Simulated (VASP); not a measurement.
# InB4 in VASP: single point with PBE

Aim: the single point of InB4 with PBE.

Program: VASP 6.6.1. These are calculated values, not measurements. Logs are shortened: lines on timing, memory, paths and dates and some standing lists are left out, and cuts for length are marked.

### Step 1. The cell of the first run

The cell holds a sheet with vacuum, 5 atoms: a = 3.054 Å, b = 3.054 Å, c = 18.000 Å, α = 90.00°, β = 90.00°, γ = 120.00°.

The cell was generated, and may not be a known phase.

### Step 2. Single point, PBE

INCAR reads:

```
SYSTEM = InB4
PREC = Accurate ; ENCUT = 420
EDIFF = 1E-6 ; ISMEAR = 0
SIGMA = 0.1 ; LREAL = .FALSE.
LASPH = .TRUE. ; NELM = 120
ALGO = Normal ; ISIF = 2
LWAVE = .FALSE. ; LCHARG = .FALSE.
LDIPOL = .TRUE. ; IDIPOL = 3
DIPOL = 0.5 0.5 0.500 ; GGA = PE
NBANDS = 20 ; GGA_COMPAT = .FALSE.
NELMDL = -8
```

KPOINTS reads:

```
regular mesh
0
G
  6 6 1
  0 0 0
```

POSCAR reads:

```
InB4
1.0
    3.0542623000      0.0000000000      0.0000000000
   -1.5271311500      2.6450687400      0.0000000000
    0.0000000000      0.0000000000     18.0000000000
In B
1 4
Direct
    0.0000000000      0.0000000000      0.5000000000
    0.3333333300      0.6666666700      0.4124225900
    0.6666666700      0.3333333300      0.4124225900
    0.3333333300      0.6666666700      0.5875774100
    0.6666666700      0.3333333300      0.5875774100
```

Potentials or basis: VASP PAW PBE potentials, release 64 (In_d, B).

On the command line:

```bash
$ cat potpaw_PBE.64/In_d/POTCAR potpaw_PBE.64/B/POTCAR > POTCAR
$ mpirun -np 1 vasp_std > vasp.out
```

OUTCAR:

```text
SYSTEM = InB4
   PREC = Accurate
   ENCUT = 420
   EDIFF = 1E-6
   ISMEAR = 0
   LREAL = .FALSE.
   LASPH = .TRUE.
   NELM = 120
   ISIF = 2
   GGA = PE
   NELMDL = -8

 ion  position               nearest neighbor table
   1  0.000  0.000  0.500-   2 2.37   3 2.37   4 2.37   5 2.37   2 2.37   4 2.37   3 2.37   5 2.37
                             3 2.37   5 2.37   2 2.37   4 2.37
   2  0.333  0.667  0.412-   3 1.76   3 1.76   3 1.76   1 2.37   1 2.37   1 2.37
   3  0.667  0.333  0.412-   2 1.76   2 1.76   2 1.76   1 2.37   1 2.37   1 2.37
   4  0.333  0.667  0.588-   5 1.76   5 1.76   5 1.76   1 2.37   1 2.37   1 2.37
   5  0.667  0.333  0.588-   4 1.76   4 1.76   4 1.76   1 2.37   1 2.37   1 2.37

  LATTYP: Found a hexagonal cell.
 ALAT       =     3.0542623000
 C/A-ratio  =     5.8934034578

  Lattice vectors:

 A1 = (   3.0542623000,   0.0000000000,   0.0000000000)
 A2 = (  -1.5271311500,   2.6450687400,   0.0000000000)
 A3 = (   0.0000000000,   0.0000000000,  18.0000000000)

Analysis of symmetry for initial positions (statically):
=====================================================================
 Subroutine PRICEL returns:
 Original cell was already a primitive cell.

 Routine SETGRP: Setting up the symmetry group for a
 hexagonal supercell.

 Subroutine GETGRP returns: Found 24 space group operations
 (whereof 24 operations were pure point group operations)
 out of a pool of 24 trial point group operations.

The static configuration has the point symmetry D_6h.

Analysis of symmetry for dynamics (positions and initial velocities):
=====================================================================
 Subroutine PRICEL returns:
 Original cell was already a primitive cell.

 Routine SETGRP: Setting up the symmetry group for a
 hexagonal supercell.

 Subroutine GETGRP returns: Found 24 space group operations
 (whereof 24 operations were pure point group operations)
 out of a pool of 24 trial point group operations.

The dynamic configuration has the point symmetry D_6h.

 Subroutine INISYM returns: Found 24 space group operations
 (whereof 24 operations are pure point group operations),
 and found     1 'primitive' translations

----------------------------------------------------------------------------------------

                                     Primitive cell

  volume of cell :     145.4172

  direct lattice vectors                    reciprocal lattice vectors
     3.054262300  0.000000000  0.000000000     0.327411303  0.189031004  0.000000000
    -1.527131150  2.645068740  0.000000000     0.000000000  0.378062008  0.000000000
     0.000000000  0.000000000 18.000000000     0.000000000  0.000000000  0.055555556

  length of vectors
     3.054262300  3.054262299 18.000000000     0.378062008  0.378062008  0.055555556

  position of ions in fractional coordinates (direct lattice)
     0.000000000  0.000000000  0.500000000
     0.333333330  0.666666670  0.412422590
     0.666666670  0.333333330  0.412422590
     0.333333330  0.666666670  0.587577410
     0.666666670  0.333333330  0.587577410

  ion indices of the primitive-cell ions
   primitive index   ion index
                 1           1
                 2           2
                 3           3
                 4           4
                 5           5

----------------------------------------------------------------------------------------

 KPOINTS: regular mesh

Automatic generation of k-mesh.
 Grid dimensions read from file:
 generate k-points for:    6    6    1

 Generating k-lattice:

  Cartesian coordinates                     Fractional coordinates (reciprocal lattice)
     0.054568551  0.031505167  0.000000000     0.166666667  0.000000000  0.000000000
     0.000000000  0.063010335  0.000000000     0.000000000  0.166666667  0.000000000
     0.000000000  0.000000000  0.055555556     0.000000000  0.000000000  1.000000000

  Length of vectors
     0.063010335  0.063010335  0.055555556

  Shift w.r.t. Gamma in fractional coordinates (k-lattice)
     0.000000000  0.000000000  0.000000000

 Subroutine IBZKPT returns following result:
 ===========================================

 Found      7 irreducible k-points:

 Following reciprocal coordinates:
            Coordinates               Weight
  0.000000  0.000000  0.000000      1.000000
  0.166667 -0.000000  0.000000      6.000000
  0.333333 -0.000000  0.000000      6.000000
  0.500000  0.000000  0.000000      3.000000
  0.166667  0.166667  0.000000      6.000000
  0.333333  0.166667  0.000000     12.000000
  0.333333  0.333333  0.000000      2.000000
   k-points           NKPTS =      7   k-points in BZ     NKDIM =      7   number of bands    NBANDS=     20
   number of dos      NEDOS =    301   number of ions     NIONS =      5
   total plane-waves  NPLWV =  48000
   dimension x,y,z NGX =    20 NGY =   20 NGZ =  120
   dimension x,y,z NGXF=    40 NGYF=   40 NGZF=  240
   ions per type =               1   4
   NGX,Y,Z   is equivalent  to a cutoff of  10.89, 10.89, 11.08 a.u.
   NGXF,Y,Z  is equivalent  to a cutoff of  21.77, 21.77, 22.17 a.u.
 SYSTEM =  InB4
   PREC   = accura    normal or accurate (medium, high low for compatibility)
   ISTART =      0    job   : 0-new  1-cont  2-samecut
   ICHARG =      2    charge: 1-file 2-atom 10-const
   ISPIN  =      1    spin polarized calculation?
   LNONCOLLINEAR =      F non collinear calculations
   LSORBIT =      F    spin-orbit coupling
   LASPH  =      T    aspherical Exc in radial PAW
   ENCUT  =  420.0 eV  30.87 Ry    5.56 a.u.   5.10  5.10 30.08*2*pi/ulx,y,z
   NELM   =    120;   NELMIN=  2; NELMDL= -8     # of ELM steps
   EDIFF  = 0.1E-05   stopping-criterion for ELM
   LREAL  =      F    real-space projection
   EDIFFG = 0.1E-04   stopping-criterion for IOM
   NSW    =      0    number of steps for IOM
   IBRION =     -1    ionic relax: 0-MD 1-quasi-New 2-CG
   NFREE  =      0    steps in history (QN), initial steepest desc. (CG)
   ISIF   =      2    stress and relaxation
   ISYM   =      2    0-nonsym 1-usesym 2-fastsym
   POTIM  = 0.5000    time-step for ionic-motion
   TEBEG  =    0.0;   TEEND  =   0.0 temperature during run
   PSTRESS=    0.0 pullay stress
   NELECT =      25.0000    total number of electrons
   NUPDOWN=      -1.0000    fix difference up-down
   EMIN   =  10.00;   EMAX   =-10.00  energy-range for DOS
   EFERMI =   0.00;   METHOD = LEGACY
   ISMEAR =     0;   SIGMA  =   0.10  broadening in eV -4-tet -1-fermi 0-gaus
   EFERMI_NEDOS =   21; number of points for ismear=-14 and -15
   IALGO  =     38    algorithm
   IMIX   =      4    mixing-type and parameters
     AMIX     =   0.40;   BMIX     =  1.00
     AMIX_MAG =   1.60;   BMIX_MAG =  1.00
  volume/ion in A,a.u.               =      29.08       196.26
  Fermi-wavevector in a.u.,A,eV,Ry     =   0.910297  1.720211 11.274329  0.828640
  Thomas-Fermi vector in A             =   2.034442
   LORBIT       =      0    0 simple, 1 ext, 2 COOP (PROOUT), +10 PAW based schemes
   GGA     = PE    functional components
   LHFCALC =     F    Hartree Fock is set to
   AEXX    =    0.0000 exact exchange contribution
   IVDW    =     0    specifies the selected vdW correction
   LEPSILON=     F    determine dielectric tensor
   LRPA    =     F    only Hartree local field effects (RPA)
 non-spin polarized calculation
 Gauss-broadening in eV      SIGMA  =   0.10
  energy-cutoff  :      420.00
  volume of cell :      145.42
 maximum number of plane-waves:      2859
   NGX = 11   NGY = 11   NGZ = 61

 dipolmoment           0.000000      0.000000      0.000000 electrons x Angstroem

 number of electron      25.0000013 magnetization

 dipolmoment           0.000000      0.000000     -0.000000 electrons x Angstroem

 Free energy of the ion-electron system (eV)
  ---------------------------------------------------
  ext. energy  EPLUGINS =         0.00000000
  ---------------------------------------------------
  free energy    TOTEN  =       -24.35291699 eV

  energy without entropy =      -24.34862859  energy(sigma->0) =      -24.35077279

 E-fermi :  -1.1659     XC(G=0):  -4.5008

 val. band max:       -1.4839520629   @ k =   0.1667  -0.0000   0.0000
 cond. band min:      -1.1354516476   @ k =   0.5000   0.0000   0.0000
 fundamental gap:      0.3485004153
 Fermi energy:        -1.1659210707

 k-point     1 :       0.0000    0.0000    0.0000
  band No.  band energies     occupation
      1     -16.6989      2.00000
      2     -16.6218      2.00000
      3     -16.6218      2.00000
      4     -16.1775      2.00000
      5     -16.1775      2.00000
      6     -15.7105      2.00000
[... 12 lines left out ...]
     19       4.7722      0.00000
     20       6.4813      0.00000

 k-point     2 :       0.1667   -0.0000    0.0000
  band No.  band energies     occupation
      1     -16.7470      2.00000
      2     -16.4796      2.00000
      3     -16.4631      2.00000
      4     -16.4583      2.00000
      5     -16.2222      2.00000
      6     -15.2153      2.00000
[... 12 lines left out ...]
     19       5.6535      0.00000
     20       6.2444      0.00000

 k-point     3 :       0.3333   -0.0000    0.0000
  band No.  band energies     occupation
      1     -16.9782      2.00000
      2     -16.8831      2.00000
      3     -16.3109      2.00000
      4     -16.2184      2.00000
      5     -16.1111      2.00000
      6     -13.4941      2.00000
[... 12 lines left out ...]
     19       6.5193      0.00000
     20       6.9813      0.00000

 k-point     4 :       0.5000    0.0000    0.0000
  band No.  band energies     occupation
      1     -17.0923      2.00000
      2     -17.0509      2.00000
      3     -16.3549      2.00000
      4     -16.1178      2.00000
      5     -15.9257      2.00000
      6     -11.1851      2.00000
[... 12 lines left out ...]
     19       7.4880      0.00000
     20       8.0265      0.00000

 k-point     5 :       0.1667    0.1667    0.0000
  band No.  band energies     occupation
      1     -16.7748      2.00000
      2     -16.7520      2.00000
      3     -16.4664      2.00000
      4     -16.3338      2.00000
      5     -16.1846      2.00000
      6     -14.0444      2.00000
[... 12 lines left out ...]
     19       6.4491      0.00000
     20       6.4563      0.00000

 k-point     6 :       0.3333    0.1667    0.0000
  band No.  band energies     occupation
      1     -16.9483      2.00000
      2     -16.8797      2.00000
      3     -16.4778      2.00000
      4     -16.2275      2.00000
      5     -16.0871      2.00000
      6     -11.7486      2.00000
[... 12 lines left out ...]
     19       6.8509      0.00000
     20       8.1506      0.00000

 k-point     7 :       0.3333    0.3333    0.0000
  band No.  band energies     occupation
      1     -16.7735      2.00000
      2     -16.7735      2.00000
      3     -16.5184      2.00000
      4     -16.5184      2.00000
      5     -16.1178      2.00000
      6      -9.2671      2.00000
[... 12 lines left out ...]
     19       8.1906      0.00000
     20       9.6327      0.00000

------------------------ aborting loop because EDIFF is reached ----------------------------------------

 vacuum level on the upper side and lower side of the slab       (xc-potential included)        -0.152        -0.152

  FORCE on cell =-STRESS in cart. coord.  units (eV):
  Direction    XX          YY          ZZ          XY          YZ          ZX
  --------------------------------------------------------------------------------------
  -------------------------------------------------------------------------------------
  Total        6.3067453      6.3067453     11.6201242      0.0000000      0.0000000      0.0000000
  in kB       69.4864425     69.4864424    128.0281747      0.0000000      0.0000000      0.0000000
  external PRESSURE =      89.0003532 kB  Pullay stress =       0.0000000 kB

 VOLUME and BASIS-vectors are now :
 -----------------------------------------------------------------------------
  energy-cutoff  :      420.00
  volume of cell :      145.42
      direct lattice vectors                 reciprocal lattice vectors
     3.054262300  0.000000000  0.000000000     0.327411303  0.189031004  0.000000000
    -1.527131150  2.645068740  0.000000000     0.000000000  0.378062008  0.000000000
     0.000000000  0.000000000 18.000000000     0.000000000  0.000000000  0.055555556

 POSITION                                       TOTAL-FORCE (eV/Angst)
 -----------------------------------------------------------------------------------
      0.00000      0.00000      9.00000         0.000000      0.000000      0.000000
     -0.00000      1.76338      7.42361         0.000000     -0.000000     -1.844615
      1.52713      0.88169      7.42361        -0.000000      0.000000     -1.844615
     -0.00000      1.76338     10.57639        -0.000000     -0.000000      1.844615
      1.52713      0.88169     10.57639         0.000000      0.000000      1.844615
 -----------------------------------------------------------------------------------
    total drift:                                0.000000      0.000000     -0.000000

  FREE ENERGIE OF THE ION-ELECTRON SYSTEM (eV)
  ---------------------------------------------------
  free  energy   TOTEN  =       -24.3529169944 eV

  energy  without entropy=      -24.3486285887  energy(sigma->0) =      -24.35077279

 vacuum level on the upper side and lower side of the slab         4.346         4.346
```

Wall time 23 s (1 thread of Intel Xeon 8481C, shared host); peak memory 0.21 GiB.

Results:

```yaml
Free_energy: -24.3529 eV
Largest_force: 1.845 eV/Å
Band_gap_on_the_k_mesh: zero (an odd number of electrons rules out a gap without spin polarisation)
```

Forces on the atoms (eV/Å):
```
In   0.000  0.000  0.000
B    0.000  0.000 -1.845
B    0.000  0.000 -1.845
B    0.000  0.000  1.845
B    0.000  0.000  1.845
```

Caveat: the k points lie up to 0.40 Å⁻¹ apart, too coarse for converged energies and pressures of a metal; spin-orbit coupling is left out, which moves the levels of the heavy elements; an odd number of electrons without spin polarisation forces a metal; a magnetic or distorted state may lie lower.

The gap in the log of VASP goes by the Fermi energy; the results here count the filled bands.